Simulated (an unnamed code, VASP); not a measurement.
NiO: VASP beside the unnamed code

```
Ni O
1.0
     0.00000    2.09842    2.09842
     2.09842    0.00000    2.09842
     2.09842    2.09842    0.00000
Ni O
1 1
Direct
  0.00000 0.00000 0.00000
  0.50000 0.50000 0.50000
```

Alike in both runs: task single point; functional PBEsol; k mesh 18 × 18 × 18; occupations gaussian, width 0.1 eV; collinear spin.

|  | VASP | unnamed code |
| --- | --- | --- |
| version | VASP 6.6.1 | unnamed code |
| potentials or method | VASP PAW PBE potentials, release 64 (Ni, O) | scalar-relativistic, plane waves, PAW |
| plane-wave cutoff (eV) | 520 | 420 |
| valence electrons in the cell | 16 | 24 |

|  | VASP | unnamed code | unnamed code less VASP |
| --- | --- | --- | --- |
| gap on the k mesh at the Fermi level (eV) | none | none | - |
| pressure (GPa) | -10.0 | -9.7 | +0.34 |
| net moment per atom (μB) | 0.74 | 0.77 | +0.030 |
| size of the moment on the site where the two differ most (μB) | 0.22 | 0.24 | +0.025 |

VASP's potentials were made for PBE, not for PBEsol. Site moments also hang on the region over which each program counts them. A gap of «none» marks a metal or a gap that the smearing closes. VASP's potentials hold 16 valence electrons a cell and the unnamed code's 24, so a difference there can come from the potentials and not from the codes.

Cost of the runs:

|  | VASP | unnamed code |
| --- | --- | --- |
| wall time | not given | 18 s |
| run on | 1 core | 1 thread |
| processor | Intel Xeon 8481C | Intel Xeon Platinum 8488C (Sapphire Rapids) |
| launch command | `mpirun -np 1 vasp_std > vasp.out` | `dft run input.yaml --threads 1 --pin off --max-ram 2560MiB --backend cpu --events-out ev --progress --plain --runs-dir out` |

Each time is that of a single run on a host shared with other jobs, which can slow it. A time includes anything else that the run computed. The unnamed code was a development build. These times show the scale of the cost.
